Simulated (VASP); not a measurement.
# Mg2BeS3: single point with PBEsol

Mg2BeS3:

```
Mg Be S
1.0
     6.47278   -1.72289    1.46784
     6.47278    1.72289    1.46784
    -4.71887    0.00000    4.04151
Mg Be S
2 1 3
Direct
  0.58809 0.58809 0.86236
  0.43529 0.43529 0.14099
  0.15243 0.15243 0.55455
  0.97597 0.97597 0.49206
  0.75453 0.75453 0.79063
  0.09369 0.09369 0.15942
```

```
Program                : VASP 6.6.1
Task                   : single point
Functional             : PBEsol
Potentials or basis    : VASP PAW PBE potentials, release 64 (Mg, Be, S)
Cutoff                 : 600 eV
k mesh                 : 6 × 6 × 4
Occupations            : fermi-dirac, width 0.03 eV
Spin                   : no spin polarisation
Dipole correction      : no
Further INCAR settings : ALGO = Normal; EDIFF = 1e-06; NBANDS = 21
```

```json
{
 "Pressure": "0.0 GPa",
 "Largest force": "0.022 eV/Å",
 "Band gap on the k mesh": "2.56 eV (least direct gap 3.08 eV)"
}
```

Forces on the atoms (eV/Å):
```
Mg  -0.001  0.000  0.002
Mg   0.007  0.000  0.005
Be  -0.002  0.000 -0.002
S   -0.012  0.000 -0.008
S    0.001  0.000  0.022
S    0.008  0.000 -0.019
```

Levels at points of the mesh, in eV from the valence-band top:
```csv
k point,band 9,band 10,band 11,band 12,band 13,band 14,band 15,band 16
"(0.00, 0.00, 0.00)",-0.57,-0.55,-0.52,-0.04,3.08,4.42,5.59,6.14
"(0.50, 0.00, 0.00)",-2.13,-1.66,-1.07,-0.52,2.56,3.63,4.24,5.21
"(0.50, 0.50, 0.00)",-1.23,-0.80,-0.32,0.00,3.75,4.10,5.19,5.52
"(0.00, 0.00, 0.50)",-1.51,-0.52,-0.33,-0.15,3.84,4.26,4.88,5.46
"(0.50, 0.00, 0.50)",-2.07,-1.71,-1.26,-0.82,2.86,4.00,4.47,5.27
"(0.50, 0.50, 0.50)",-1.62,-0.78,-0.45,-0.24,3.30,4.50,5.05,5.39
```

Wall time 5.8 min on 1 thread of Oxide Virtual Turin-like Processor, on a shared host, peak memory 0.44 GiB.

Caveat: the PAW data sets were made with another functional, which shifts forces and pressure a little. A k mesh can miss the band edges.
